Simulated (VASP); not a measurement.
**RaTe: single point with r2SCAN**

The system is RaTe.

```xyz
2
Lattice="0.0000 3.6329 3.6329 3.6329 0.0000 3.6329 3.6329 3.6329 0.0000" Properties=species:S:1:pos:R:3 pbc="T T T"
Ra    3.6329    3.6329    3.6329
Te    0.0000    0.0000    0.0000
```

* Program: VASP 6.6.1
* Task: single point
* Functional: r2SCAN
* Potentials or basis: VASP PAW PBE potentials, release 64 (Ra_sv, Te)
* Cutoff: 520 eV
* k mesh: 6 × 6 × 6
* Occupations: gaussian, width 0.05 eV
* Spin: no spin polarisation

```json
{"Pressure": "0.0 GPa", "Band gap on the k mesh": "2.25 eV (least direct gap 2.47 eV)"}
```

Levels at points of the mesh, in eV from the valence-band top:
| k point | band 6 | band 7 | band 8 | band 9 | band 10 | band 11 |
| --- | --- | --- | --- | --- | --- | --- |
| (0.00, 0.00, 0.00) | 0.00 | 0.00 | 0.00 | 2.96 | 3.76 | 3.76 |
| (0.50, 0.00, 0.00) | -1.99 | -0.88 | -0.88 | 4.59 | 5.57 | 6.03 |
| (0.50, 0.50, 0.00) | -0.74 | -0.23 | -0.23 | 2.25 | 4.72 | 5.62 |

It took 74 s on 1 thread of Intel(R) Xeon(R) Platinum 8559C (Emerald Rapids), with other jobs on the host, peak memory 0.28 GiB.

Caveat: the PAW data sets were made with another functional, which shifts forces and pressure a little; spin-orbit coupling is left out, which moves the levels of the heavy elements. A k mesh can miss the band edges.
